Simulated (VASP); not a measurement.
# MoS2 in VASP: single point with PBEsol+D4

Aim: the single point of MoS2 with PBEsol+D4.

Program: VASP 6.6.1. These are calculated values, not measurements. Logs are shortened: lines on timing, memory, paths and dates and some standing lists are left out, and cuts for length are marked.

### Step 1. The cell of the first run

The cell holds a slab with vacuum, 3 atoms: a = 3.166 Å, b = 3.166 Å, c = 25.157 Å, α = 90.00°, β = 90.00°, γ = 120.00°.

### Step 2. Single point, PBEsol+D4

File INCAR:

```
SYSTEM = MoS2
ALGO = Normal ; DIPOL = 0.5 0.5 0.640
EDIFF = 1E-6 ; ENCUT = 400
GGA = PS ; GGA_COMPAT = .FALSE.
IDIPOL = 3 ; ISIF = 2
ISMEAR = 0 ; IVDW = 13
LASPH = .TRUE. ; LCHARG = .FALSE.
LDIPOL = .TRUE. ; LREAL = .FALSE.
LWAVE = .FALSE. ; NBANDS = 20
NELM = 120 ; NELMDL = -8
PREC = Accurate ; SIGMA = 0.04
```

File KPOINTS:

```
k-points
0
G
  12 12 1
  0 0 0
```

File POSCAR:

```
MoS2
1.0
    3.1656574208      0.0000000000      0.0000000000
   -1.5828287104      2.7415397461      0.0000000000
    0.0000000000      0.0000000000     25.1567271206
S Mo
2 1
Direct
    0.6666666667      0.3333333333      0.5782070112
    0.6666666667      0.3333333333      0.7021198273
    0.3333333333      0.6666666667      0.6406506942
```

Potentials or basis: VASP PAW PBE potentials, release 64 (S, Mo_sv).

Launch:

```sh
cat potpaw_PBE.64/S/POTCAR potpaw_PBE.64/Mo_sv/POTCAR > POTCAR
mpirun -np 1 vasp_std > vasp.out
```

OUTCAR:

```text
SYSTEM = MoS2
   EDIFF = 1E-6
   ENCUT = 400
   GGA = PS
   ISIF = 2
   ISMEAR = 0
   IVDW = 13
   LASPH = .TRUE.
   LREAL = .FALSE.
   NELM = 120
   NELMDL = -8
   PREC = Accurate

 ion  position               nearest neighbor table
   1  0.667  0.333  0.578-   3 2.41   3 2.41   3 2.41
   2  0.667  0.333  0.702-   3 2.39   3 2.39   3 2.39
   3  0.333  0.667  0.641-   2 2.39   2 2.39   2 2.39   1 2.41   1 2.41   1 2.41

  LATTYP: Found a hexagonal cell.
 ALAT       =     3.1656574208
 C/A-ratio  =     7.9467623235

  Lattice vectors:

 A1 = (   3.1656574208,   0.0000000000,   0.0000000000)
 A2 = (  -1.5828287104,   2.7415397461,   0.0000000000)
 A3 = (   0.0000000000,   0.0000000000,  25.1567271206)

Analysis of symmetry for initial positions (statically):
=====================================================================
 Subroutine PRICEL returns:
 Original cell was already a primitive cell.

 Routine SETGRP: Setting up the symmetry group for a
 hexagonal supercell.

 Subroutine GETGRP returns: Found  6 space group operations
 (whereof  6 operations were pure point group operations)
 out of a pool of 24 trial point group operations.

The static configuration has the point symmetry C_3v.

Analysis of symmetry for dynamics (positions and initial velocities):
=====================================================================
 Subroutine PRICEL returns:
 Original cell was already a primitive cell.

 Routine SETGRP: Setting up the symmetry group for a
 hexagonal supercell.

 Subroutine GETGRP returns: Found  6 space group operations
 (whereof  6 operations were pure point group operations)
 out of a pool of 24 trial point group operations.

The dynamic configuration has the point symmetry C_3v.

 Subroutine INISYM returns: Found  6 space group operations
 (whereof  6 operations are pure point group operations),
 and found     1 'primitive' translations

----------------------------------------------------------------------------------------

                                     Primitive cell

  volume of cell :     218.3296

  direct lattice vectors                    reciprocal lattice vectors
     3.165657421  0.000000000  0.000000000     0.315890151  0.182379264  0.000000000
    -1.582828710  2.741539746  0.000000000     0.000000000  0.364758527  0.000000000
     0.000000000  0.000000000 25.156727121     0.000000000  0.000000000  0.039750799

  length of vectors
     3.165657421  3.165657421 25.156727121     0.364758527  0.364758527  0.039750799

  position of ions in fractional coordinates (direct lattice)
     0.666666667  0.333333333  0.578207011
     0.666666667  0.333333333  0.702119827
     0.333333333  0.666666667  0.640650694

  ion indices of the primitive-cell ions
   primitive index   ion index
                 1           1
                 2           2
                 3           3

----------------------------------------------------------------------------------------

 KPOINTS: k-points

Automatic generation of k-mesh.
 Grid dimensions read from file:
 generate k-points for:   12   12    1

 Generating k-lattice:

  Cartesian coordinates                     Fractional coordinates (reciprocal lattice)
     0.026324179  0.015198272  0.000000000     0.083333333 -0.000000000  0.000000000
     0.000000000  0.030396544  0.000000000     0.000000000  0.083333333  0.000000000
     0.000000000  0.000000000  0.039750799     0.000000000  0.000000000  1.000000000

  Length of vectors
     0.030396544  0.030396544  0.039750799

  Shift w.r.t. Gamma in fractional coordinates (k-lattice)
     0.000000000  0.000000000  0.000000000

 Subroutine IBZKPT returns following result:
 ===========================================

 Found     19 irreducible k-points:

 Following reciprocal coordinates:
            Coordinates               Weight
  0.000000  0.000000  0.000000      1.000000
  0.083333 -0.000000  0.000000      6.000000
  0.166667 -0.000000  0.000000      6.000000
  0.250000 -0.000000  0.000000      6.000000
  0.333333 -0.000000  0.000000      6.000000
  0.416667 -0.000000  0.000000      6.000000
[... 11 lines left out ...]
  0.333333  0.250000  0.000000     12.000000
  0.333333  0.333333  0.000000      2.000000
   k-points           NKPTS =     19   k-points in BZ     NKDIM =     19   number of bands    NBANDS=     20
   number of dos      NEDOS =    301   number of ions     NIONS =      3
   total plane-waves  NPLWV =  96768
   dimension x,y,z NGX =    24 NGY =   24 NGZ =  168
   dimension x,y,z NGXF=    48 NGYF=   48 NGZF=  336
   ions per type =               2   1
   NGX,Y,Z   is equivalent  to a cutoff of  12.60, 12.60, 11.10 a.u.
   NGXF,Y,Z  is equivalent  to a cutoff of  25.21, 25.21, 22.20 a.u.
 SYSTEM =  MoS2
   PREC   = accura    normal or accurate (medium, high low for compatibility)
   ISTART =      0    job   : 0-new  1-cont  2-samecut
   ICHARG =      2    charge: 1-file 2-atom 10-const
   ISPIN  =      1    spin polarized calculation?
   LNONCOLLINEAR =      F non collinear calculations
   LSORBIT =      F    spin-orbit coupling
   LASPH  =      T    aspherical Exc in radial PAW
   ENCUT  =  400.0 eV  29.40 Ry    5.42 a.u.   5.16  5.16 41.02*2*pi/ulx,y,z
   NELM   =    120;   NELMIN=  2; NELMDL= -8     # of ELM steps
   EDIFF  = 0.1E-05   stopping-criterion for ELM
   LREAL  =      F    real-space projection
   EDIFFG = 0.1E-04   stopping-criterion for IOM
   NSW    =      0    number of steps for IOM
   IBRION =     -1    ionic relax: 0-MD 1-quasi-New 2-CG
   NFREE  =      0    steps in history (QN), initial steepest desc. (CG)
   ISIF   =      2    stress and relaxation
   ISYM   =      2    0-nonsym 1-usesym 2-fastsym
   POTIM  = 0.5000    time-step for ionic-motion
   TEBEG  =    0.0;   TEEND  =   0.0 temperature during run
   PSTRESS=    0.0 pullay stress
   NELECT =      26.0000    total number of electrons
   NUPDOWN=      -1.0000    fix difference up-down
   EMIN   =  10.00;   EMAX   =-10.00  energy-range for DOS
   EFERMI =   0.00;   METHOD = LEGACY
   ISMEAR =     0;   SIGMA  =   0.04  broadening in eV -4-tet -1-fermi 0-gaus
   EFERMI_NEDOS =   21; number of points for ismear=-14 and -15
   IALGO  =     38    algorithm
   IMIX   =      4    mixing-type and parameters
     AMIX     =   0.40;   BMIX     =  1.00
     AMIX_MAG =   1.60;   BMIX_MAG =  1.00
  volume/ion in A,a.u.               =      72.78       491.12
  Fermi-wavevector in a.u.,A,eV,Ry     =   0.805431  1.522044  8.826362  0.648719
  Thomas-Fermi vector in A             =   1.913675
   LORBIT       =      0    0 simple, 1 ext, 2 COOP (PROOUT), +10 PAW based schemes
   GGA     = PS    functional components
   LHFCALC =     F    Hartree Fock is set to
   AEXX    =    0.0000 exact exchange contribution
   IVDW    =    13    specifies the selected vdW correction
   LEPSILON=     F    determine dielectric tensor
   LRPA    =     F    only Hartree local field effects (RPA)
 non-spin polarized calculation
 Gauss-broadening in eV      SIGMA  =   0.04
  energy-cutoff  :      400.00
  volume of cell :      218.33
 maximum number of plane-waves:      3997
 NGX is ok and might be reduce to    24
   NGX = 11   NGY = 11   NGZ = 83

 dipolmoment           0.000000      0.000000     -0.000454 electrons x Angstroem

 number of electron      26.0000000 magnetization

 dipolmoment           0.000000      0.000000      0.000922 electrons x Angstroem

 Free energy of the ion-electron system (eV)
  ---------------------------------------------------
  ext. energy  EPLUGINS =         0.00000000
  ---------------------------------------------------
  free energy    TOTEN  =       -23.41369378 eV

  energy without entropy =      -23.41369378  energy(sigma->0) =      -23.41369378

 E-fermi :  -2.5088     XC(G=0):  -3.0744

 val. band max:       -2.8468214142   @ k =   0.3333   0.3333   0.0000
 cond. band min:      -1.1149741574   @ k =   0.3333   0.3333   0.0000
 fundamental gap:      1.7318472567
 Fermi energy:        -2.5087936644

 k-point     1 :       0.0000    0.0000    0.0000
  band No.  band energies     occupation
      1     -63.5638      2.00000
      2     -37.7586      2.00000
      3     -37.5249      2.00000
      4     -37.5249      2.00000
      5     -16.9673      2.00000
      6     -15.6246      2.00000
[... 12 lines left out ...]
     19       2.8395      0.00000
     20       3.2346      0.00000

 k-point     2 :       0.0833   -0.0000    0.0000
  band No.  band energies     occupation
      1     -63.5611      2.00000
      2     -37.7532      2.00000
      3     -37.5522      2.00000
      4     -37.5310      2.00000
      5     -16.8612      2.00000
      6     -15.5813      2.00000
[... 12 lines left out ...]
     19       2.9770      0.00000
     20       3.4161      0.00000

 k-point     3 :       0.1667   -0.0000    0.0000
  band No.  band energies     occupation
      1     -63.5536      2.00000
      2     -37.7385      2.00000
      3     -37.6266      2.00000
      4     -37.5479      2.00000
      5     -16.5593      2.00000
      6     -15.4581      2.00000
[... 12 lines left out ...]
     19       3.3780      0.00000
     20       3.8420      0.00000

 k-point     4 :       0.2500   -0.0000    0.0000
  band No.  band energies     occupation
      1     -63.5434      2.00000
      2     -37.7272      2.00000
      3     -37.7183      2.00000
      4     -37.5711      2.00000
      5     -16.1120      2.00000
      6     -15.2768      2.00000
[... 12 lines left out ...]
     19       4.0051      0.00000
     20       4.5049      0.00000

 k-point     5 :       0.3333   -0.0000    0.0000
  band No.  band energies     occupation
      1     -63.5332      2.00000
      2     -37.8260      2.00000
      3     -37.6981      2.00000
      4     -37.5941      2.00000
      5     -15.6089      2.00000
      6     -15.0770      2.00000
[... 12 lines left out ...]
     19       4.6943      0.00000
     20       5.0751      0.00000

 k-point     6 :       0.4167   -0.0000    0.0000
  band No.  band energies     occupation
      1     -63.5257      2.00000
      2     -37.8974      2.00000
      3     -37.6833      2.00000
      4     -37.6110      2.00000
      5     -15.1891      2.00000
      6     -14.9153      2.00000
[... 12 lines left out ...]
     19       4.9530      0.00000
     20       5.1678      0.00000

 k-point     7 :       0.5000   -0.0000    0.0000
  band No.  band energies     occupation
      1     -63.5229      2.00000
      2     -37.9232      2.00000
      3     -37.6778      2.00000
      4     -37.6171      2.00000
      5     -15.0211      2.00000
      6     -14.8513      2.00000
[... 12 lines left out ...]
     19       5.0430      0.00000
     20       5.4519      0.00000
[... 162 lines left out ...]
 k-point    15 :       0.3333    0.1667    0.0000
  band No.  band energies     occupation
      1     -63.5229      2.00000
      2     -37.8737      2.00000
      3     -37.6779      2.00000
      4     -37.6688      2.00000
      5     -15.0427      2.00000
      6     -14.8340      2.00000
[... 12 lines left out ...]
     19       5.8347      0.00000
     20       5.8810      0.00000

 k-point    16 :       0.4167    0.1667    0.0000
  band No.  band energies     occupation
      1     -63.5205      2.00000
      2     -37.8908      2.00000
      3     -37.6796      2.00000
      4     -37.6731      2.00000
      5     -14.8968      2.00000
      6     -14.7718      2.00000
[... 12 lines left out ...]
     19       6.3227      0.00000
     20       6.3949      0.00000

 k-point    17 :       0.2500    0.2500    0.0000
  band No.  band energies     occupation
      1     -63.5229      2.00000
      2     -37.8502      2.00000
      3     -37.6930      2.00000
      4     -37.6778      2.00000
      5     -15.0499      2.00000
      6     -14.8281      2.00000
[... 12 lines left out ...]
     19       5.5717      0.00000
     20       5.8968      0.00000

 k-point    18 :       0.3333    0.2500    0.0000
  band No.  band energies     occupation
      1     -63.5192      2.00000
      2     -37.8550      2.00000
      3     -37.7327      2.00000
      4     -37.6704      2.00000
      5     -14.8255      2.00000
      6     -14.7226      2.00000
[... 12 lines left out ...]
     19       5.4048      0.00000
     20       6.5133      0.00000

 k-point    19 :       0.3333    0.3333    0.0000
  band No.  band energies     occupation
      1     -63.5178      2.00000
      2     -37.8252      2.00000
      3     -37.7791      2.00000
      4     -37.6677      2.00000
      5     -14.7472      2.00000
      6     -14.6758      2.00000
[... 12 lines left out ...]
     19       4.7782      0.00000
     20       6.8099      0.00000

------------------------ aborting loop because EDIFF is reached ----------------------------------------

 vacuum level on the upper side and lower side of the slab       (xc-potential included)        -0.003        -0.022

  DFT-D4 for vdW energy calculation

  Edisp (eV):   -0.50155

  FORCE on cell =-STRESS in cart. coord.  units (eV):
  Direction    XX          YY          ZZ          XY          YZ          ZX
  --------------------------------------------------------------------------------------
  -------------------------------------------------------------------------------------
  Total      -1.49788    -1.49788    -0.77241     0.00000     0.00000     0.00000
  in kB     -10.99197   -10.99197    -5.66823     0.00000     0.00000     0.00000
  external pressure =       -9.22 kB  Pullay stress =        0.00 kB

 VOLUME and BASIS-vectors are now :
 -----------------------------------------------------------------------------
  energy-cutoff  :      400.00
  volume of cell :      218.33
      direct lattice vectors                 reciprocal lattice vectors
     3.165657421  0.000000000  0.000000000     0.315890151  0.182379264  0.000000000
    -1.582828710  2.741539746  0.000000000     0.000000000  0.364758527  0.000000000
     0.000000000  0.000000000 25.156727121     0.000000000  0.000000000  0.039750799

 POSITION                                       TOTAL-FORCE (eV/Angst)
 -----------------------------------------------------------------------------------
      1.58283      0.91385     14.54580         0.000000      0.000000      0.398919
      1.58283      0.91385     17.66304         0.000000      0.000000     -0.026295
     -0.00000      1.82769     16.11667        -0.000000      0.000000     -0.372623
 -----------------------------------------------------------------------------------
    total drift:                                0.000000      0.000000      0.000074

  FREE ENERGIE OF THE ION-ELECTRON SYSTEM (eV)
  ---------------------------------------------------
  free  energy   TOTEN  =       -23.9152438963 eV

  energy  without entropy=      -23.9152438963  energy(sigma->0) =      -23.91524390

 vacuum level on the upper side and lower side of the slab         3.112         3.093
```

Run time: 2.1 min. Hardware: 1 thread of Intel Xeon 8481C, shared host; peak memory 0.29 GiB.

Results:

```
Free energy                : -23.9152 eV
Largest force              : 0.399 eV/Å
Band gap on the k mesh     : 1.73 eV
Dispersion energy per atom : -0.167 eV
```

Forces in eV/Å, atoms in the order of the input:
```
S    0.000  0.000  0.399
S    0.000  0.000 -0.026
Mo   0.000  0.000 -0.373
```

Caveat: the PAW data sets were made with another functional, which shifts forces and pressure a little.
